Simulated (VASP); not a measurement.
## SrB: single point with PBE

SrB:

```
Sr B
1.0
     0.00000    2.67836    2.67836
     2.67836    0.00000    2.67836
     2.67836    2.67836    0.00000
Sr B
1 1
Direct
  0.50000 0.50000 0.50000
  0.00000 0.00000 0.00000
```

The cell was generated, and may not be a known phase.

```yaml
Program: VASP 6.6.1
Task: single point
Functional: PBE
Potentials_or_basis: VASP PAW PBE potentials, release 64 (Sr_sv, B)
Cutoff: 500 eV
k_mesh: 6 × 6 × 6
Occupations: gaussian, width 0.1 eV
Spin: no spin polarisation
```

The pressure is 20.6 GPa. The band gap on the k mesh is zero (an odd number of electrons rules out a gap without spin polarisation).

Levels at points of the mesh, in eV from the Fermi level:
| k point | band 3 | band 4 | band 5 | band 6 | band 7 | band 8 | band 9 | band 10 |
| --- | --- | --- | --- | --- | --- | --- | --- | --- |
| (0.00, 0.00, 0.00) | -15.70 | -15.70 | -7.20 | 2.21 | 2.21 | 2.21 | 3.81 | 3.81 |
| (0.50, 0.00, 0.00) | -15.77 | -15.77 | -4.25 | -2.67 | -0.36 | -0.36 | 6.61 | 7.28 |
| (0.50, 0.50, 0.00) | -15.99 | -15.99 | -5.92 | -0.09 | 0.98 | 1.53 | 1.53 | 7.31 |

Wall time 8.8 s on 1 thread of Intel(R) Xeon(R) Platinum 8375C CPU @ 2.90GHz (Ice Lake) (shared host), peak memory 0.16 GiB.

Caveat: the cell stands under pressure; an odd number of electrons without spin polarisation forces a metal; a magnetic or distorted state may lie lower.
